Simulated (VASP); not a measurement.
Wanted: the native input for a VASP 6.6.1 run.

```
Task                   : single point
Functional             : PBE
Potentials or basis    : VASP PAW PBE potentials, release 64 (Sn_d, Te)
Cutoff                 : 500 eV
k mesh                 : 2 × 2 × 2
Occupations            : gaussian, width 0.01 eV
Spin                   : no spin polarisation
Dipole correction      : no
Further INCAR settings : ALGO = Normal; EDIFF = 1e-06; NBANDS = 17
```

The structure of SnTe lies in POSCAR:

```
SnTe
1.0
    0.0000000000      3.1508500000      3.1508500000
    3.1508500000      0.0000000000      3.1508500000
    3.1508500000      3.1508500000      0.0000000000
Sn Te
1 1
Direct
    0.0000000000      0.0000000000      0.0000000000
    0.5000000000      0.5000000000      0.5000000000
```

One way to write it, as run:

INCAR

```
  PREC = Accurate
  ENCUT = 500
  EDIFF = 1E-6
  ISMEAR = 0
  SIGMA = 0.01
  LREAL = F
  LASPH = T
  NELM = 120
  ALGO = Normal
  ISIF = 2
  LWAVE = F
  LCHARG = F
  GGA = PE
  NBANDS = 17
  GGA_COMPAT = F
```

KPOINTS

```
regular mesh
0
Gamma
  2 2 2
```

Potentials or basis: VASP PAW PBE potentials, release 64 (Sn_d, Te).

Command:

```sh
$ cat potpaw_PBE.64/Sn_d/POTCAR potpaw_PBE.64/Te/POTCAR > POTCAR
$ mpirun -np 1 vasp_std > vasp.out
```

It gave:

```
Pressure               : 5.3 GPa
Band gap on the k mesh : 0.16 eV
```

Caveat: the k points lie up to 0.86 Å⁻¹ apart, too coarse for converged energies, forces and pressures; semilocal functionals underestimate gaps, and a narrow one can read as zero; spin-orbit coupling is left out, which moves the levels of the heavy elements.

It took 9.5 s on 1 thread of AMD EPYC 7R43 64-Core Processor (Zen 3), with other jobs on the host, peak memory 0.14 GiB.
